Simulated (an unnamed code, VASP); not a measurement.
## CuSi16: VASP beside the unnamed code

```
Si Cu
1.0
     0.00000    5.43000    5.43000
     5.43000    0.00000    5.43000
     5.43000    5.43000    0.00000
Si Cu
16 1
Direct
  0.00743 0.00699 0.98214
  0.12654 0.12611 0.11612
  0.99030 0.98987 0.48941
  0.11406 0.11362 0.61318
  0.00870 0.49900 0.99856
  0.14262 0.61815 0.11771
  0.00743 0.48258 0.50655
  0.12654 0.61657 0.62567
  0.49944 0.00826 0.99857
  0.61859 0.14218 0.11771
  0.48301 0.00700 0.50655
  0.61701 0.12611 0.62567
  0.51172 0.51128 0.01085
  0.63547 0.63503 0.13459
  0.49943 0.49901 0.50782
  0.61858 0.61814 0.64175
  0.81358 0.81314 0.31270
```

Alike in both runs: functional PBE; k mesh 2 × 2 × 2; occupations gaussian, width 0.02 eV; collinear spin.

The unnamed code relaxed the structure, and its values are those at the end. VASP's run is a single point on that final structure, the one shown.

|  | VASP | unnamed code |
| --- | --- | --- |
| version | VASP 6.6.1 | unnamed code |
| potentials or method | VASP PAW PBE potentials, release 64 (Si, Cu) | scalar-relativistic, plane waves, PAW |
| plane-wave cutoff (eV) | 520 | 420 |
| valence electrons in the cell | 75 | 83 |

|  | VASP | unnamed code | unnamed code less VASP |
| --- | --- | --- | --- |
| rms of the force components (eV/Å) | 0.013 | 0.006 | -0.0072 |
| net moment per atom (μB) | 0.01 | 0.01 | +0.004 |

With one functional, cell and mesh, what is left measures potentials, basis and numerics. VASP's potentials hold 75 valence electrons a cell and the unnamed code's 83, so a difference there can come from the potentials and not from the codes.

The k mesh is coarse, so the values compare programs but aren't converged.

Time and hardware:

|  | VASP | unnamed code |
| --- | --- | --- |
| wall time | not given | 46 s |
| run on | 1 core | 2 threads |
| processor | AMD EPYC 7R43 (Zen 3) | Intel Xeon Platinum 8488C (Sapphire Rapids) |
| launch command | `mpirun -np 1 vasp_std > vasp.out` | `dft run input.yaml --threads 2 --pin off --max-ram 5120MiB --backend cpu --events-out ev --progress --plain --runs-dir out` |

Each time is that of a single run on a shared host, so it is rough. The unnamed code's time covers its whole relaxation, of 5 steps. The unnamed code was a development build. These times show the scale of the cost.
